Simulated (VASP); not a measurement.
# Pb (P6_3/mmc) in VASP: further runs, part 2 of 2

VASP 6.6.1. The steps go on from the part before.

## (5) Single point, PBEsol (strain +0.080 along x and y, +0.040 along z)

The input, INCAR:

```
PREC = Accurate
ENCUT = 520
EDIFF = 1E-6
ISMEAR = 0
SIGMA = 0.15
LREAL = False
LASPH = True
NELM = 80
ALGO = Fast
ISIF = 2
LWAVE = False
LCHARG = False
GGA = PS
NBANDS = 21
```

The input, KPOINTS:

```
Automatic mesh
0
Gamma
  18 18 10
```

The input, POSCAR:

```
Pb
1.0
    3.7584007458      0.0000000000      0.0000000000
   -1.8792003729      3.2548705235      0.0000000000
    0.0000000000      0.0000000000      5.8136000000
Pb
2
Direct
    0.3333333333      0.6666666667      0.2500000000
    0.6666666667      0.3333333333      0.7500000000
```

Potentials or basis: VASP PAW PBE potentials, release 64 (Pb_d).

The run is started by

```console
> cat potpaw_PBE.64/Pb_d/POTCAR > POTCAR
> mpirun -np 1 vasp_std > vasp.out
```

OUTCAR:

```text
PREC = Accurate
   ENCUT = 520
   EDIFF = 1E-6
   ISMEAR = 0
   LREAL = False
   LASPH = True
   NELM = 80
   ISIF = 2
   GGA = PS

 ion  position               nearest neighbor table
   1  0.333  0.667  0.250-   2 3.63   2 3.63   2 3.63   2 3.63   2 3.63   2 3.63
   2  0.667  0.333  0.750-   1 3.63   1 3.63   1 3.63   1 3.63   1 3.63   1 3.63

  LATTYP: Found a hexagonal cell.
 ALAT       =     3.7584007458
 C/A-ratio  =     1.5468281307

  Lattice vectors:

 A1 = (   3.7584007458,   0.0000000000,   0.0000000000)
 A2 = (  -1.8792003729,   3.2548705235,   0.0000000000)
 A3 = (   0.0000000000,   0.0000000000,   5.8136000000)

Analysis of symmetry for initial positions (statically):
=====================================================================
 Subroutine PRICEL returns:
 Original cell was already a primitive cell.

 Routine SETGRP: Setting up the symmetry group for a
 hexagonal supercell.

 Subroutine GETGRP returns: Found 24 space group operations
 (whereof 12 operations were pure point group operations)
 out of a pool of 24 trial point group operations.

The static configuration has the point symmetry D_3d.
 The point group associated with its full space group is D_6h.

Analysis of symmetry for dynamics (positions and initial velocities):
=====================================================================
 Subroutine PRICEL returns:
 Original cell was already a primitive cell.

 Routine SETGRP: Setting up the symmetry group for a
 hexagonal supercell.

 Subroutine GETGRP returns: Found 24 space group operations
 (whereof 12 operations were pure point group operations)
 out of a pool of 24 trial point group operations.

The dynamic configuration has the point symmetry D_3d.
 The point group associated with its full space group is D_6h.

 Subroutine INISYM returns: Found 24 space group operations
 (whereof 12 operations are pure point group operations),
 and found     1 'primitive' translations

----------------------------------------------------------------------------------------

                                     Primitive cell

  volume of cell :      71.1184

  direct lattice vectors                    reciprocal lattice vectors
     3.758400746  0.000000000  0.000000000     0.266070616  0.153615942  0.000000000
    -1.879200373  3.254870524  0.000000000     0.000000000  0.307231883  0.000000000
     0.000000000  0.000000000  5.813600000     0.000000000  0.000000000  0.172010458

  length of vectors
     3.758400746  3.758400746  5.813600000     0.307231883  0.307231883  0.172010458

  position of ions in fractional coordinates (direct lattice)
     0.333333333  0.666666667  0.250000000
     0.666666667  0.333333333  0.750000000

  ion indices of the primitive-cell ions
   primitive index   ion index
                 1           1
                 2           2

----------------------------------------------------------------------------------------

 KPOINTS: Automatic mesh

Automatic generation of k-mesh.
 Grid dimensions read from file:
 generate k-points for:   18   18   10

 Generating k-lattice:

  Cartesian coordinates                     Fractional coordinates (reciprocal lattice)
     0.014781701  0.008534219  0.000000000     0.055555556  0.000000000  0.000000000
     0.000000000  0.017068438  0.000000000     0.000000000  0.055555556  0.000000000
     0.000000000  0.000000000  0.017201046     0.000000000  0.000000000  0.100000000

  Length of vectors
     0.017068438  0.017068438  0.017201046

  Shift w.r.t. Gamma in fractional coordinates (k-lattice)
     0.000000000  0.000000000  0.000000000

 Subroutine IBZKPT returns following result:
 ===========================================

 Found    222 irreducible k-points:

 Following reciprocal coordinates:
            Coordinates               Weight
  0.000000  0.000000  0.000000      1.000000
  0.055556  0.000000  0.000000      6.000000
  0.111111  0.000000  0.000000      6.000000
  0.166667  0.000000  0.000000      6.000000
  0.222222  0.000000  0.000000      6.000000
  0.277778  0.000000  0.000000      6.000000
[... 16 lines left out ...]
  0.333333  0.111111  0.000000     12.000000
  0.388889  0.111111  0.000000     12.000000
 [... further k-points ...]
   k-points           NKPTS =    222   k-points in BZ     NKDIM =    222   number of bands    NBANDS=     21
   number of dos      NEDOS =    301   number of ions     NIONS =      2
   total plane-waves  NPLWV =  37632
   dimension x,y,z NGX =    28 NGY =   28 NGZ =   48
   dimension x,y,z NGXF=    56 NGYF=   56 NGZF=   96
   ions per type =               2
   NGX,Y,Z   is equivalent  to a cutoff of  12.39, 12.39, 13.73 a.u.
   NGXF,Y,Z  is equivalent  to a cutoff of  24.77, 24.77, 27.45 a.u.
 SYSTEM =  unknown system
   PREC   = accura    normal or accurate (medium, high low for compatibility)
   ISTART =      0    job   : 0-new  1-cont  2-samecut
   ICHARG =      2    charge: 1-file 2-atom 10-const
   ISPIN  =      1    spin polarized calculation?
   LNONCOLLINEAR =      F non collinear calculations
   LSORBIT =      F    spin-orbit coupling
   LASPH  =      T    aspherical Exc in radial PAW
   ENCUT  =  520.0 eV  38.22 Ry    6.18 a.u.   6.99  6.99 10.81*2*pi/ulx,y,z
   NELM   =     80;   NELMIN=  2; NELMDL= -5     # of ELM steps
   EDIFF  = 0.1E-05   stopping-criterion for ELM
   LREAL  =      F    real-space projection
   EDIFFG = 0.1E-04   stopping-criterion for IOM
   NSW    =      0    number of steps for IOM
   IBRION =     -1    ionic relax: 0-MD 1-quasi-New 2-CG
   NFREE  =      0    steps in history (QN), initial steepest desc. (CG)
   ISIF   =      2    stress and relaxation
   ISYM   =      2    0-nonsym 1-usesym 2-fastsym
   POTIM  = 0.5000    time-step for ionic-motion
   TEBEG  =    0.0;   TEEND  =   0.0 temperature during run
   PSTRESS=    0.0 pullay stress
   NELECT =      28.0000    total number of electrons
   NUPDOWN=      -1.0000    fix difference up-down
   EMIN   =  10.00;   EMAX   =-10.00  energy-range for DOS
   EFERMI =   0.00;   METHOD = LEGACY
   ISMEAR =     0;   SIGMA  =   0.15  broadening in eV -4-tet -1-fermi 0-gaus
   EFERMI_NEDOS =   21; number of points for ismear=-14 and -15
   IALGO  =     68    algorithm
   IMIX   =      4    mixing-type and parameters
     AMIX     =   0.40;   BMIX     =  1.00
     AMIX_MAG =   1.60;   BMIX_MAG =  1.00
  volume/ion in A,a.u.               =      35.56       239.97
  Fermi-wavevector in a.u.,A,eV,Ry     =   1.199868  2.267422 19.588084  1.439684
  Thomas-Fermi vector in A             =   2.335719
   LORBIT       =      0    0 simple, 1 ext, 2 COOP (PROOUT), +10 PAW based schemes
   GGA     = PS    functional components
   LHFCALC =     F    Hartree Fock is set to
   AEXX    =    0.0000 exact exchange contribution
   IVDW    =     0    specifies the selected vdW correction
   LEPSILON=     F    determine dielectric tensor
   LRPA    =     F    only Hartree local field effects (RPA)
 non-spin polarized calculation
 RMM-DIIS sequential band-by-band and
 Gauss-broadening in eV      SIGMA  =   0.15
  energy-cutoff  :      520.00
  volume of cell :       71.12
 maximum number of plane-waves:      1933
 NGX is ok and might be reduce to    28

 number of electron      28.0000007 magnetization

 Free energy of the ion-electron system (eV)
  ---------------------------------------------------
  ext. energy  EPLUGINS =         0.00000000
  ---------------------------------------------------
  free energy    TOTEN  =        -7.73649282 eV

  energy without entropy =       -7.72239424  energy(sigma->0) =       -7.72944353

 E-fermi :   5.4046     XC(G=0):  -9.5987

 val. band max:        5.3942352254   @ k =   0.4444   0.1111   0.1000
 cond. band min:       5.4095261310   @ k =   0.5000   0.0000   0.1000
 fundamental gap:      0.0152909055
 Fermi energy:         5.4046031216

 k-point     1 :       0.0000    0.0000    0.0000
  band No.  band energies     occupation
      1     -11.4668      2.00000
      2     -11.4526      2.00000
      3     -11.4526      2.00000
      4     -11.4410      2.00000
      5     -11.4385      2.00000
      6     -11.4385      2.00000
[... 13 lines left out ...]
     20      13.5857      0.00000
     21      16.2000      0.00000
[... 529 lines left out ...]
 k-point    24 :       0.3889    0.1111    0.0000
  band No.  band energies     occupation
      1     -11.5280      2.00000
      2     -11.5068      2.00000
      3     -11.4604      2.00000
      4     -11.4434      2.00000
      5     -11.3800      2.00000
      6     -11.3741      2.00000
[... 13 lines left out ...]
     20      12.1572      0.00000
     21      15.7389      0.00000

 [... further k-points ...]

------------------------ aborting loop because EDIFF is reached ----------------------------------------

  FORCE on cell =-STRESS in cart. coord.  units (eV):
  Direction    XX          YY          ZZ          XY          YZ          ZX
  --------------------------------------------------------------------------------------
  -------------------------------------------------------------------------------------
  Total       -2.5577655     -2.5577655     -1.8522813      0.0000000      0.0000000      0.0000000
  in kB      -57.6221369    -57.6221369    -41.7287690      0.0000000      0.0000000      0.0000000
  external PRESSURE =     -52.3243476 kB  Pullay stress =       0.0000000 kB

 VOLUME and BASIS-vectors are now :
 -----------------------------------------------------------------------------
  energy-cutoff  :      520.00
  volume of cell :       71.12
      direct lattice vectors                 reciprocal lattice vectors
     3.758400746  0.000000000  0.000000000     0.266070616  0.153615942  0.000000000
    -1.879200373  3.254870524  0.000000000     0.000000000  0.307231883  0.000000000
     0.000000000  0.000000000  5.813600000     0.000000000  0.000000000  0.172010458

 POSITION                                       TOTAL-FORCE (eV/Angst)
 -----------------------------------------------------------------------------------
     -0.00000      2.16991      1.45340         0.000000      0.000000      0.000000
      1.87920      1.08496      4.36020         0.000000      0.000000      0.000000
 -----------------------------------------------------------------------------------
    total drift:                                0.000000     -0.000000      0.000000

  FREE ENERGIE OF THE ION-ELECTRON SYSTEM (eV)
  ---------------------------------------------------
  free  energy   TOTEN  =        -7.7364928231 eV

  energy  without entropy=       -7.7223942354  energy(sigma->0) =       -7.72944353
```

Wall time 5 min (1 thread of Intel Xeon Platinum 8375C at 2.90GHz (Ice Lake), shared host); peak memory 0.38 GiB.

What came out:

```
Free energy            : -7.7365 eV
Pressure               : -5.2 GPa
Band gap on the k mesh : zero (bands 14 and 15 overlap by 6.11 eV)
```

Caveat: the cell differs from its parent crystal (strain +0.080 along x and y, +0.040 along z); the cell stands under tension; the PAW data sets were made with another functional, which shifts forces and pressure a little; spin-orbit coupling is left out, which moves the levels of the heavy elements.

## (6) Single point, PBEsol (strain +0.080 along x and y, +0.080 along z)

The input, INCAR:

```
PREC = Accurate
ENCUT = 520
EDIFF = 1E-6
ISMEAR = 0
SIGMA = 0.15
LREAL = F
LASPH = T
NELM = 100
ALGO = Fast
ISIF = 2
LWAVE = F
LCHARG = F
GGA = PS
NBANDS = 21
```

The input, KPOINTS:

```
regular mesh
0
Gamma
  18 18 10
```

POSCAR, as its differences from that of step 5:

```diff
@@ -4,3 +4,3 @@
    -1.8792003729      3.2548705235      0.0000000000
-    0.0000000000      0.0000000000      5.8136000000
+    0.0000000000      0.0000000000      6.0372000000
 Pb
```

Potentials or basis: VASP PAW PBE potentials, release 64 (Pb_d).

The run is started by

```console
> cat potpaw_PBE.64/Pb_d/POTCAR > POTCAR
> mpirun -np 1 vasp_std > vasp.out
```

Run time: 4.4 min. Hardware: 1 thread of Intel Xeon Platinum 8375C at 2.90GHz (Ice Lake), shared host; peak memory 0.38 GiB.

Results (log left out):

```
Free energy            : -7.6527 eV
Pressure               : -6.0 GPa
Band gap on the k mesh : zero (bands 14 and 15 overlap by 6.12 eV)
```

Stress tensor (GPa, compression positive):
```
-6.23  0.00  0.00
 0.00 -6.23  0.00
 0.00  0.00 -5.51
```

Levels at points of the mesh, in eV from the Fermi level:
| k point | band 12 | band 13 | band 14 | band 15 | band 16 | band 17 |
| --- | --- | --- | --- | --- | --- | --- |
| (0.00, 0.00, 0.00) | -7.84 | -3.25 | 4.42 | 4.42 | 5.84 | 5.84 |
| (0.50, 0.00, 0.00) | -7.13 | -2.46 | -1.09 | -0.26 | 1.66 | 1.75 |
| (0.00, 0.00, 0.50) | -9.58 | 0.64 | 0.64 | 5.10 | 5.10 | 5.10 |
| (0.50, 0.00, 0.50) | -7.54 | -2.88 | -2.88 | 2.86 | 2.86 | 2.96 |

Caveat: the cell differs from its parent crystal (strain +0.080 along x and y, +0.080 along z); the cell stands under tension; the PAW data sets were made with another functional, which shifts forces and pressure a little; spin-orbit coupling is left out, which moves the levels of the heavy elements.

## (7) Overview

| cell | further INCAR settings | gap on the mesh (eV) | pressure (GPa) |
| --- | --- | --- | --- |
| a = 3.619, b = 3.619, c = 5.814 Å, angles 90.0, 90.0, 120.0°, 2 atoms | ALGO = Fast; EDIFF = 1e-06; NBANDS = 21 | none | -3.7 |
| a = 3.758, b = 3.758, c = 5.590 Å, angles 90.0, 90.0, 120.0°, 2 atoms | ALGO = Fast; EDIFF = 1e-06; NBANDS = 21 | none | -4.3 |
| a = 3.619, b = 3.619, c = 6.037 Å, angles 90.0, 90.0, 120.0°, 2 atoms | ALGO = Fast; EDIFF = 1e-07; NBANDS = 21 | none | -4.7 |
| a = 3.758, b = 3.758, c = 5.814 Å, angles 90.0, 90.0, 120.0°, 2 atoms | ALGO = Fast; EDIFF = 1e-06; NBANDS = 21 | none | -5.2 |
| a = 3.758, b = 3.758, c = 6.037 Å, angles 90.0, 90.0, 120.0°, 2 atoms | ALGO = Fast; EDIFF = 1e-06; NBANDS = 21 | none | -6.0 |

Alike in all rows: task single point; level PBEsol; potentials or basis VASP PAW PBE potentials, release 64 (Pb_d); no spin polarisation; k mesh 18 × 18 × 10; cutoff (eV) 520; smearing gaussian 0.15 eV.

Caveats: the cell stands under tension; the PAW data sets were made with another functional, which shifts forces and pressure a little; spin-orbit coupling is left out, which moves the levels of the heavy elements.

Absolute energies hang on the potentials; compare differences alone.
